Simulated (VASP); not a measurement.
A run of VASP 6.6.1:

INCAR

```
SYSTEM = PbF2
ALGO = Normal
DIPOL = 0.5 0.5 0.500
EDIFF = 1E-7
ENCUT = 520
GGA = PE
IDIPOL = 3
ISIF = 2
ISMEAR = -1
LASPH = .TRUE.
LCHARG = .FALSE.
LDIPOL = .TRUE.
LREAL = .FALSE.
LWAVE = .FALSE.
NBANDS = 52
NELM = 100
PREC = Accurate
SIGMA = 0.025
```

File KPOINTS:

```
k-points
0
G
  9 9 1
  0 0 0
```

POSCAR

```
PbF2
1.0
    4.2427419478      0.0000000000      0.0000000000
   -2.1213709739      3.6743223085      0.0000000000
    0.0000000000      0.0000000000     23.6604607353
F Pb
6 3
Direct
    0.0000000000      0.0000000000      0.3169845289
    0.3333333333      0.6666666667      0.3901907173
    0.6666666667      0.3333333333      0.4633969058
    0.0000000000      0.0000000000      0.5366030942
    0.3333333333      0.6666666667      0.6098092827
    0.6666666667      0.3333333333      0.6830154711
    0.6666666667      0.3333333333      0.3535876231
    0.3333333333      0.6666666667      0.5000000000
    0.0000000000      0.0000000000      0.6464123769
```

Potentials or basis: VASP PAW PBE potentials, release 64 (F, Pb_d).

Launch:

```bash
$ cat potpaw_PBE.64/F/POTCAR potpaw_PBE.64/Pb_d/POTCAR > POTCAR
$ mpirun -np 1 vasp_std > vasp.out
```

Hardware: 1 thread of Intel(R) Xeon(R) 6975P-C (Granite Rapids) (shared host).

How long does it take, and how much memory?

It took 4.8 min on 1 thread of Intel(R) Xeon(R) 6975P-C (Granite Rapids), with other jobs on the host, peak memory 0.52 GiB. Counts: scf iterations 25, k points 12.
